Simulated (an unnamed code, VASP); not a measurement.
## One calculation of InSb, two programs

```
In Sb
1.0
     5.46207    0.00000    0.00000
     0.00000    5.82403    0.00000
     0.00000    0.00000    3.12307
In Sb
2 2
Cartesian
  0.0000 0.0000 0.0000
  2.7310 2.9120 0.0000
  2.7310 0.0000 2.6078
  0.0000 2.9120 0.5153
```

Change from the starting cell: volume scaled by 1.06, crystal datasets.

Alike in both runs: task electric field gradients; functional PBE; k mesh 6 × 6 × 11; occupations fermi-dirac, width 0.08 eV; no spin polarisation.

|  | VASP | unnamed code |
| --- | --- | --- |
| version | VASP 6.6.1 | unnamed code |
| potentials or method | VASP PAW PBE potentials, release 64 (In_d, Sb), cutoff 520 eV | all-electron PAW with datasets made for the crystal, scalar-relativistic |

The unnamed code gave:

* pressure (GPa): 11.6
* traceless stress, the component that is largest in VASP (GPa): 9.84
* rms of the force components (eV/Å): 0.264
* size of Vzz on the site where it differs most (V/Å²): 72.6

Task: What did VASP give for the same quantities?

Result: Pressure (GPa): 11.5; traceless stress, the component that is largest in VASP (GPa): 9.83; rms of the force components (eV/Å): 0.264; size of Vzz on the site where it differs most (V/Å²): 79.0.

Atom by atom the forces differ by 0.000 eV/Å (rms over components). The unnamed code ran all-electron here, and VASP with PAW potentials.

Neither program's run includes spin-orbit coupling.

Run times:

|  | VASP | unnamed code |
| --- | --- | --- |
| wall time | not given | 27 s |
| run on | 1 core | 1 thread |
| processor | Intel Xeon Platinum 8488C (Sapphire Rapids) | Arm Neoverse V1 |
| launch command | `mpirun -np 1 vasp_std > vasp.out` | `dft run input.yaml --threads 1 --pin off --max-ram 4096MiB --backend cpu --events-out ev --progress --plain --runs-dir out` |

Each run was timed once on a host shared with other jobs, which can slow it. A time includes anything else that the run computed. The unnamed code was a development build. These times show the scale of the cost.
